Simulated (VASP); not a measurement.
The system is Bi.

```
Bi
1.0
     2.26726    1.30900    4.11667
    -2.26726    1.30900    4.11667
     0.00000   -2.61800    4.11667
Bi
2
Direct
  0.23171 0.23171 0.23171
  0.76829 0.76829 0.76829
```

Base run:

- Program: VASP 6.6.1
- Functional: r2SCAN
- Potentials or basis: VASP PAW PBE potentials, release 64 (Bi_d)
- Cutoff: 520 eV
- k mesh: 9 × 9 × 9
- Occupations: fermi-dirac, width 0.6 eV
- Spin: no spin polarisation

Its results: pressure 1.2 GPa; largest force 0.430 eV/Å.

Task: The run is repeated on the same cell with these changes: occupations from fermi-dirac, width 0.6 eV to fermi-dirac, width 0.3 eV. What comes out?

Result: Pressure 0.1 GPa; largest force 0.102 eV/Å.

Caveats: so wide a smearing shifts energies and pressures; the PAW data sets were made with another functional, which shifts forces and pressure a little.

Two timed runs behind this (r2SCAN single point; inputs of 2 atoms) took 5 min of wall time each, on one MPI rank of Intel Xeon Platinum 8488C (Sapphire Rapids). Launch command: `mpirun -np 1 vasp_std > vasp.out`. The hosts were shared, so the times are rough.
